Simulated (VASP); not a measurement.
A run of VASP 6.6.1 is set up as follows.

INCAR

```
PREC = Accurate
ENCUT = 520
EDIFF = 1E-6
ISMEAR = -1
SIGMA = 0.05
LREAL = Auto
LASPH = True
NELM = 60
ALGO = Normal
ISIF = 2
LWAVE = False
LCHARG = False
GGA = PS
ISYM = 0
NBANDS = 185
```

Contents of KPOINTS:

```
Automatic mesh
0
Gamma
  1 1 1
  0.25 0.25 0.25
```

File POSCAR:

```
Mg64Si32O
1.0
   12.6494980000      0.0000000000      0.0000000000
    0.0000000000     12.6494980000      0.0000000000
    0.0000000000      0.0000000000     12.6494980000
Mg Si O
64 32 1
Direct
    0.3753270000      0.1236480000      0.1253630000
    0.3757800000      0.1239650000      0.6262000000
    0.3749210000      0.6245260000      0.1255140000
    0.3795120000      0.6170400000      0.6291540000
    0.8752520000      0.1252330000      0.1259890000
    0.8749840000      0.1251760000      0.6256880000
    0.8752080000      0.6251050000      0.1249450000
    0.8748260000      0.6256480000      0.6257120000
    0.1238990000      0.3750810000      0.1253660000
    0.1242550000      0.3755630000      0.6261760000
    0.1255090000      0.8750050000      0.1259720000
    0.1253320000      0.8748210000      0.6256920000
    0.6248440000      0.3746210000      0.1254740000
    0.6174370000      0.3791120000      0.6293530000
    0.6253250000      0.8749200000      0.1250000000
    0.6258660000      0.8745360000      0.6257210000
    0.1263970000      0.1261520000      0.3761020000
    0.1246610000      0.1244120000      0.8756340000
    0.1247400000      0.6248770000      0.3760670000
    0.1236490000      0.6252440000      0.8763850000
    0.6250730000      0.1245650000      0.3760900000
    0.6255260000      0.1233320000      0.8764190000
    0.6320200000      0.6316750000      0.3750110000
    0.6248850000      0.6245930000      0.8750300000
    0.1246370000      0.1243810000      0.1265440000
    0.1255670000      0.1253420000      0.6257840000
    0.1241370000      0.6244220000      0.1247050000
    0.1253960000      0.6244380000      0.6265960000
    0.6246700000      0.1238520000      0.1247240000
    0.6246480000      0.1251190000      0.6266040000
    0.6246830000      0.6243930000      0.1251680000
    0.6230000000      0.6226910000      0.6226670000
    0.3738990000      0.3736750000      0.3706340000
    0.3741490000      0.3738820000      0.8786950000
    0.3755000000      0.8750640000      0.3766480000
    0.3748140000      0.8738630000      0.8746530000
    0.8752750000      0.3752790000      0.3766350000
    0.8741630000      0.3745440000      0.8746590000
    0.8763740000      0.8761620000      0.3755140000
    0.8751860000      0.8749420000      0.8758280000
    0.3744130000      0.3741360000      0.1250890000
    0.3736810000      0.3733410000      0.6346190000
    0.3753280000      0.8744250000      0.1254040000
    0.3755090000      0.8725220000      0.6256760000
    0.8747500000      0.3750470000      0.1253770000
    0.8728010000      0.3753000000      0.6256480000
    0.8748930000      0.8746630000      0.1254850000
    0.8766060000      0.8763870000      0.6257190000
    0.3759910000      0.1245050000      0.3757420000
    0.3738990000      0.1229730000      0.8763300000
    0.3713050000      0.6278530000      0.3731830000
    0.3743670000      0.6245420000      0.8763750000
    0.8744360000      0.1255710000      0.3760720000
    0.8750270000      0.1244890000      0.8755750000
    0.8766360000      0.6255750000      0.3757730000
    0.8739660000      0.6251430000      0.8745280000
    0.1247340000      0.3757600000      0.3757370000
    0.1232430000      0.3736700000      0.8762780000
    0.1257500000      0.8742920000      0.3760390000
    0.1247520000      0.8747650000      0.8755780000
    0.6279760000      0.3712660000      0.3730820000
    0.6248490000      0.3740810000      0.8764260000
    0.6257820000      0.8763480000      0.3758050000
    0.6253700000      0.8736940000      0.8745030000
    0.0000920000      0.9998440000      0.0010460000
    0.0015780000      0.0014530000      0.5002530000
    0.9983350000      0.4997790000      0.9995700000
    0.9996940000      0.5000040000      0.5015020000
    0.5000200000      0.9980280000      0.9996070000
    0.5002380000      0.9994390000      0.5015120000
    0.4999960000      0.4997250000      0.0007480000
    0.5032700000      0.5032470000      0.4769470000
    0.2488800000      0.2486650000      0.0014750000
    0.2530050000      0.2527530000      0.5019200000
    0.2497780000      0.7499030000      0.0007470000
    0.2505870000      0.7474900000      0.5033330000
    0.7501790000      0.2494970000      0.0007490000
    0.7475500000      0.2505340000      0.5033330000
    0.7498820000      0.7496690000      0.0004020000
    0.7530080000      0.7527550000      0.5015190000
    0.2504270000      0.9996210000      0.2512970000
    0.2497940000      0.9993040000      0.7500450000
    0.2479940000      0.5000270000      0.2483090000
    0.2474840000      0.4994330000      0.7535460000
    0.7502220000      0.0003090000      0.2502660000
    0.7504650000      0.9997420000      0.7504730000
    0.7507250000      0.5005340000      0.2498750000
    0.7488560000      0.5002360000      0.7490710000
    0.9998740000      0.2501320000      0.2513310000
    0.9995610000      0.2495400000      0.7500270000
    0.0005630000      0.7500050000      0.2502330000
    0.9999970000      0.7502200000      0.7505010000
    0.5002820000      0.2477360000      0.2482980000
    0.4996950000      0.2471310000      0.7536530000
    0.5007970000      0.7503330000      0.2499810000
    0.5004830000      0.7485190000      0.7490330000
    0.4880320000      0.4872770000      0.6171640000
```

Potentials or basis: VASP PAW PBE potentials, release 64 (Mg, Si, O).

Run with:

```bash
$ cat potpaw_PBE.64/Mg/POTCAR potpaw_PBE.64/Si/POTCAR potpaw_PBE.64/O/POTCAR > POTCAR
$ mpirun -np 1 vasp_std > vasp.out
```

**Question.** Estimate the largest force.

**Answer.** 0.206 eV/Å.

**Question.** What does it give for the pressure?

**Answer.** 0.1 GPa.

Stress tensor (GPa, compression positive):
```
 0.07  0.05 -0.03
 0.05  0.07 -0.03
-0.03 -0.03  0.19
```

Caveat: the PAW data sets were made with another functional, which shifts forces and pressure a little.

Cost: the PBEsol single point behind this (97 atoms in its input) took 52 min of wall time on one MPI rank of Intel Xeon Platinum 8259CL (Skylake/Cascade Lake). The host was shared, so the time is rough.
